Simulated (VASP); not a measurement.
# YMg2CdSe (P3m1) in VASP: single point with PBE

Aim: the single point of YMg2CdSe with PBE.

All numbers are computed with VASP 6.6.1; they aren't measurements. Logs are shortened: lines on timing, memory, paths and dates and some standing lists are left out, and cuts for length are marked.

### 1 The cell of the first run

Symmetry: P3m1, No. 156, trigonal system. Conventional cell: a = 4.347 Å, b = 4.347 Å, c = 7.799 Å, α = 90.00°, β = 90.00°, γ = 120.00°. Within 4.0 Å of Y (site symmetry 3m) lie 3 Se at 3.05 Å and 3 Cd at 3.12 Å and 6 Mg at 3.79 to 3.93 Å. Within 3.7 Å of Mg (site symmetry 3m) lie 3 Se at 2.82 Å and 1 Cd at 2.93 Å and 3 Mg at 3.17 Å. Within 3.6 Å of Mg (site symmetry 3m) lie 3 Cd at 2.70 Å and 3 Mg at 3.17 Å and 1 Se at 3.22 Å. Cd (site symmetry 3m) has 4 Mg at 2.70 to 2.93 Å and 3 Y at 3.12 Å within 3.6 Å. Within 3.7 Å of Se (site symmetry 3m) lie 4 Mg at 2.82 to 3.22 Å and 3 Y at 3.05 Å.

The cell was generated, and may not be a known phase.

### 2 Single point, PBE

The input, INCAR:

```
SYSTEM = YMg2CdSe
  PREC = Accurate
  ENCUT = 600
  EDIFF = 1E-6
  ISMEAR = 0
  SIGMA = 0.1
  LREAL = .FALSE.
  LASPH = .TRUE.
  NELM = 120
  ALGO = Normal
  ISIF = 2
  LWAVE = .FALSE.
  LCHARG = .FALSE.
  GGA = PE
  NBANDS = 24
  GGA_COMPAT = .FALSE.
```

The input, KPOINTS:

```
regular mesh
0
G
  6 6 2
  0 0 0
```

The input, POSCAR:

```
YMg2CdSe
1.0
    4.3469815769      0.0000000000      0.0000000000
   -2.1734907885      3.7645964754      0.0000000000
    0.0000000000      0.0000000000      7.7988512334
Y Mg Cd Se
1 2 1 1
Direct
    0.0000000000      0.0000000000      0.0282969053
    0.6666666667      0.3333333333      0.4153489088
    0.3333333333      0.6666666667      0.6638009026
    0.6666666667      0.3333333333      0.7910338124
    0.3333333333      0.6666666667      0.2508194509
```

Potentials or basis: VASP PAW PBE potentials, release 64 (Y_sv, Mg, Cd, Se).

The run is started by

```console
cat potpaw_PBE.64/Y_sv/POTCAR potpaw_PBE.64/Mg/POTCAR potpaw_PBE.64/Cd/POTCAR potpaw_PBE.64/Se/POTCAR > POTCAR
mpirun -np 1 vasp_std > vasp.out
```

OUTCAR:

```text
SYSTEM = YMg2CdSe
   PREC = Accurate
   ENCUT = 600
   EDIFF = 1E-6
   ISMEAR = 0
   LREAL = .FALSE.
   LASPH = .TRUE.
   NELM = 120
   ISIF = 2
   GGA = PE

 ion  position               nearest neighbor table
   1  0.000  0.000  0.028-   5 3.05   5 3.05   5 3.05   4 3.12   4 3.12   4 3.12   3 3.79   3 3.79
                             3 3.79   2 3.93   2 3.93   2 3.93
   2  0.667  0.333  0.415-   5 2.82   5 2.82   5 2.82   4 2.93   3 3.17   3 3.17   3 3.17   1 3.93
                             1 3.93   1 3.93
   3  0.333  0.667  0.664-   4 2.70   4 2.70   4 2.70   2 3.17   2 3.17   2 3.17   5 3.22   1 3.79
                             1 3.79   1 3.79
   4  0.667  0.333  0.791-   3 2.70   3 2.70   3 2.70   2 2.93   1 3.12   1 3.12   1 3.12
   5  0.333  0.667  0.251-   2 2.82   2 2.82   2 2.82   1 3.05   1 3.05   1 3.05   3 3.22

  LATTYP: Found a hexagonal cell.
 ALAT       =     4.3469815769
 C/A-ratio  =     1.7940842618

  Lattice vectors:

 A1 = (   4.3469815769,   0.0000000000,   0.0000000000)
 A2 = (  -2.1734907885,   3.7645964754,   0.0000000000)
 A3 = (   0.0000000000,   0.0000000000,   7.7988512334)

Analysis of symmetry for initial positions (statically):
=====================================================================
 Subroutine PRICEL returns:
 Original cell was already a primitive cell.

 Routine SETGRP: Setting up the symmetry group for a
 hexagonal supercell.

 Subroutine GETGRP returns: Found  6 space group operations
 (whereof  6 operations were pure point group operations)
 out of a pool of 24 trial point group operations.

The static configuration has the point symmetry C_3v.

Analysis of symmetry for dynamics (positions and initial velocities):
=====================================================================
 Subroutine PRICEL returns:
 Original cell was already a primitive cell.

 Routine SETGRP: Setting up the symmetry group for a
 hexagonal supercell.

 Subroutine GETGRP returns: Found  6 space group operations
 (whereof  6 operations were pure point group operations)
 out of a pool of 24 trial point group operations.

The dynamic configuration has the point symmetry C_3v.

 Subroutine INISYM returns: Found  6 space group operations
 (whereof  6 operations are pure point group operations),
 and found     1 'primitive' translations

----------------------------------------------------------------------------------------

                                     Primitive cell

  volume of cell :     127.6253

  direct lattice vectors                    reciprocal lattice vectors
     4.346981577  0.000000000  0.000000000     0.230044683  0.132816360  0.000000000
    -2.173490789  3.764596475  0.000000000     0.000000000  0.265632720  0.000000000
     0.000000000  0.000000000  7.798851233     0.000000000  0.000000000  0.128224013

  length of vectors
     4.346981577  4.346981577  7.798851233     0.265632720  0.265632720  0.128224013

  position of ions in fractional coordinates (direct lattice)
     0.000000000  0.000000000  0.028296905
     0.666666667  0.333333333  0.415348909
     0.333333333  0.666666667  0.663800903
     0.666666667  0.333333333  0.791033812
     0.333333333  0.666666667  0.250819451

  ion indices of the primitive-cell ions
   primitive index   ion index
                 1           1
                 2           2
                 3           3
                 4           4
                 5           5

----------------------------------------------------------------------------------------

 KPOINTS: regular mesh

Automatic generation of k-mesh.
 Grid dimensions read from file:
 generate k-points for:    6    6    2

 Generating k-lattice:

  Cartesian coordinates                     Fractional coordinates (reciprocal lattice)
     0.038340781  0.022136060  0.000000000     0.166666667 -0.000000000  0.000000000
     0.000000000  0.044272120  0.000000000     0.000000000  0.166666667  0.000000000
     0.000000000  0.000000000  0.064112006     0.000000000  0.000000000  0.500000000

  Length of vectors
     0.044272120  0.044272120  0.064112006

  Shift w.r.t. Gamma in fractional coordinates (k-lattice)
     0.000000000  0.000000000  0.000000000

 Subroutine IBZKPT returns following result:
 ===========================================

 Found     14 irreducible k-points:

 Following reciprocal coordinates:
            Coordinates               Weight
  0.000000  0.000000  0.000000      1.000000
  0.166667  0.000000  0.000000      6.000000
  0.333333  0.000000  0.000000      6.000000
  0.500000  0.000000  0.000000      3.000000
  0.166667  0.166667  0.000000      6.000000
  0.333333  0.166667  0.000000     12.000000
  0.333333  0.333333  0.000000      2.000000
  0.000000  0.000000  0.500000      1.000000
  0.166667  0.000000  0.500000      6.000000
  0.333333  0.000000  0.500000      6.000000
  0.500000  0.000000  0.500000      3.000000
  0.166667  0.166667  0.500000      6.000000
  0.333333  0.166667  0.500000     12.000000
  0.333333  0.333333  0.500000      2.000000
   k-points           NKPTS =     14   k-points in BZ     NKDIM =     14   number of bands    NBANDS=     24
   number of dos      NEDOS =    301   number of ions     NIONS =      5
   total plane-waves  NPLWV =  82944
   dimension x,y,z NGX =    36 NGY =   36 NGZ =   64
   dimension x,y,z NGXF=    72 NGYF=   72 NGZF=  128
   ions per type =               1   2   1   1
   NGX,Y,Z   is equivalent  to a cutoff of  13.77, 13.77, 13.64 a.u.
   NGXF,Y,Z  is equivalent  to a cutoff of  27.54, 27.54, 27.29 a.u.
 SYSTEM =  YMg2CdSe
   PREC   = accura    normal or accurate (medium, high low for compatibility)
   ISTART =      0    job   : 0-new  1-cont  2-samecut
   ICHARG =      2    charge: 1-file 2-atom 10-const
   ISPIN  =      1    spin polarized calculation?
   LNONCOLLINEAR =      F non collinear calculations
   LSORBIT =      F    spin-orbit coupling
   LASPH  =      T    aspherical Exc in radial PAW
   ENCUT  =  600.0 eV  44.10 Ry    6.64 a.u.   8.68  8.68 15.58*2*pi/ulx,y,z
   NELM   =    120;   NELMIN=  2; NELMDL= -5     # of ELM steps
   EDIFF  = 0.1E-05   stopping-criterion for ELM
   LREAL  =      F    real-space projection
   EDIFFG = 0.1E-04   stopping-criterion for IOM
   NSW    =      0    number of steps for IOM
   IBRION =     -1    ionic relax: 0-MD 1-quasi-New 2-CG
   NFREE  =      0    steps in history (QN), initial steepest desc. (CG)
   ISIF   =      2    stress and relaxation
   ISYM   =      2    0-nonsym 1-usesym 2-fastsym
   POTIM  = 0.5000    time-step for ionic-motion
   TEBEG  =    0.0;   TEEND  =   0.0 temperature during run
   PSTRESS=    0.0 pullay stress
   NELECT =      33.0000    total number of electrons
   NUPDOWN=      -1.0000    fix difference up-down
   EMIN   =  10.00;   EMAX   =-10.00  energy-range for DOS
   EFERMI =   0.00;   METHOD = LEGACY
   ISMEAR =     0;   SIGMA  =   0.10  broadening in eV -4-tet -1-fermi 0-gaus
   EFERMI_NEDOS =   21; number of points for ismear=-14 and -15
   IALGO  =     38    algorithm
   IMIX   =      4    mixing-type and parameters
     AMIX     =   0.40;   BMIX     =  1.00
     AMIX_MAG =   1.60;   BMIX_MAG =  1.00
  volume/ion in A,a.u.               =      25.53       172.25
  Fermi-wavevector in a.u.,A,eV,Ry     =   1.042959  1.970907 14.799917  1.087763
  Thomas-Fermi vector in A             =   2.177647
   LORBIT       =      0    0 simple, 1 ext, 2 COOP (PROOUT), +10 PAW based schemes
   GGA     = PE    functional components
   LHFCALC =     F    Hartree Fock is set to
   AEXX    =    0.0000 exact exchange contribution
   IVDW    =     0    specifies the selected vdW correction
   LEPSILON=     F    determine dielectric tensor
   LRPA    =     F    only Hartree local field effects (RPA)
 non-spin polarized calculation
 Gauss-broadening in eV      SIGMA  =   0.10
  energy-cutoff  :      600.00
  volume of cell :      127.63
 maximum number of plane-waves:      4273
 NGX is ok and might be reduce to    36

 number of electron      33.0000002 magnetization

 Free energy of the ion-electron system (eV)
  ---------------------------------------------------
  ext. energy  EPLUGINS =         0.00000000
  ---------------------------------------------------
  free energy    TOTEN  =       -16.07592066 eV

  energy without entropy =      -16.05984036  energy(sigma->0) =      -16.06788051

 E-fermi :   3.4184     XC(G=0):  -9.1734

 val. band max:        3.3701864602   @ k =   0.1667   0.1667   0.5000
 cond. band min:       3.4313359262   @ k =   0.3333   0.0000   0.0000
 fundamental gap:      0.0611494660
 Fermi energy:         3.4184151288

 k-point     1 :       0.0000    0.0000    0.0000
  band No.  band energies     occupation
      1     -40.3212      2.00000
      2     -20.3291      2.00000
      3     -20.2477      2.00000
      4     -20.2477      2.00000
      5     -10.8778      2.00000
      6      -5.6802      2.00000
[... 16 lines left out ...]
     23       6.6594      0.00000
     24       7.5174      0.00000

 k-point     2 :       0.1667    0.0000    0.0000
  band No.  band energies     occupation
      1     -40.3204      2.00000
      2     -20.3255      2.00000
      3     -20.2655      2.00000
      4     -20.2518      2.00000
      5     -10.8090      2.00000
      6      -5.6890      2.00000
[... 16 lines left out ...]
     23       6.3667      0.00000
     24       7.3680      0.00000

 k-point     3 :       0.3333    0.0000    0.0000
  band No.  band energies     occupation
      1     -40.3188      2.00000
      2     -20.3186      2.00000
      3     -20.3003      2.00000
      4     -20.2599      2.00000
      5     -10.6657      2.00000
      6      -5.7075      2.00000
[... 16 lines left out ...]
     23       6.8269      0.00000
     24       6.8488      0.00000
[... 244 lines left out ...]
 k-point    13 :       0.3333    0.1667    0.5000
  band No.  band energies     occupation
      1     -40.3180      2.00000
      2     -20.3151      2.00000
      3     -20.3087      2.00000
      4     -20.2731      2.00000
      5     -10.5916      2.00000
      6      -5.6987      2.00000
[... 16 lines left out ...]
     23       6.2893      0.00000
     24       7.2910      0.00000

 k-point    14 :       0.3333    0.3333    0.5000
  band No.  band energies     occupation
      1     -40.3176      2.00000
      2     -20.3116      2.00000
      3     -20.3020      2.00000
      4     -20.2923      2.00000
      5     -10.5544      2.00000
      6      -5.6836      2.00000
[... 16 lines left out ...]
     23       6.5912      0.00000
     24       6.7316      0.00000

------------------------ aborting loop because EDIFF is reached ----------------------------------------

  FORCE on cell =-STRESS in cart. coord.  units (eV):
  Direction    XX          YY          ZZ          XY          YZ          ZX
  --------------------------------------------------------------------------------------
  -------------------------------------------------------------------------------------
  Total        0.0763918      0.0763918     -0.1710720     -0.0000000     -0.0000000      0.0000000
  in kB        0.9590046      0.9590046     -2.1475963     -0.0000000     -0.0000000      0.0000000
  external PRESSURE =      -0.0765291 kB  Pullay stress =       0.0000000 kB

 VOLUME and BASIS-vectors are now :
 -----------------------------------------------------------------------------
  energy-cutoff  :      600.00
  volume of cell :      127.63
      direct lattice vectors                 reciprocal lattice vectors
     4.346981577  0.000000000  0.000000000     0.230044683  0.132816360  0.000000000
    -2.173490789  3.764596475  0.000000000     0.000000000  0.265632720  0.000000000
     0.000000000  0.000000000  7.798851233     0.000000000  0.000000000  0.128224013

 POSITION                                       TOTAL-FORCE (eV/Angst)
 -----------------------------------------------------------------------------------
      0.00000      0.00000      0.22068         0.000000      0.000000      0.070909
      2.17349      1.25487      3.23924         0.000000     -0.000000     -0.027731
     -0.00000      2.50973      5.17688         0.000000     -0.000000     -0.014244
      2.17349      1.25487      6.16916         0.000000     -0.000000      0.022092
     -0.00000      2.50973      1.95610        -0.000000     -0.000000     -0.051026
 -----------------------------------------------------------------------------------
    total drift:                               -0.000000      0.000000     -0.000123

  FREE ENERGIE OF THE ION-ELECTRON SYSTEM (eV)
  ---------------------------------------------------
  free  energy   TOTEN  =       -16.0759206556 eV

  energy  without entropy=      -16.0598403627  energy(sigma->0) =      -16.06788051
```

Run time: 51 s. Hardware: 1 thread of Intel Xeon 8481C, shared host; peak memory 0.33 GiB.

Results:

| Quantity | Value |
| --- | --- |
| Free energy | -16.0759 eV |
| Pressure | 0.0 GPa |
| Largest force | 0.071 eV/Å |
| Band gap on the k mesh | zero (an odd number of electrons rules out a gap without spin polarisation) |

Forces in eV/Å, atoms in the order of the input:
```
Y    0.000  0.000  0.071
Mg   0.000  0.000 -0.028
Mg   0.000  0.000 -0.014
Cd   0.000  0.000  0.022
Se   0.000  0.000 -0.051
```

Stress tensor (GPa, compression positive):
```
 0.10  0.00  0.00
 0.00  0.10  0.00
 0.00  0.00 -0.21
```

Levels at points of the mesh, in eV from the Fermi level:
```csv
k point,band 14,band 15,band 16,band 17,band 18,band 19
"(0.00, 0.00, 0.00)",-3.70,-0.73,-0.35,0.58,0.98,0.98
"(0.50, 0.00, 0.00)",-4.07,-2.80,-1.53,-0.11,0.36,1.13
"(0.00, 0.00, 0.50)",-3.69,-2.98,0.28,0.92,0.92,1.25
"(0.50, 0.00, 0.50)",-4.12,-2.53,-0.81,-0.15,0.46,0.59
```

Caveat: the k points lie up to 0.40 Å⁻¹ apart, too coarse for converged energies and pressures of a metal.

The gap in the log of VASP goes by the Fermi energy; the results here count the filled bands.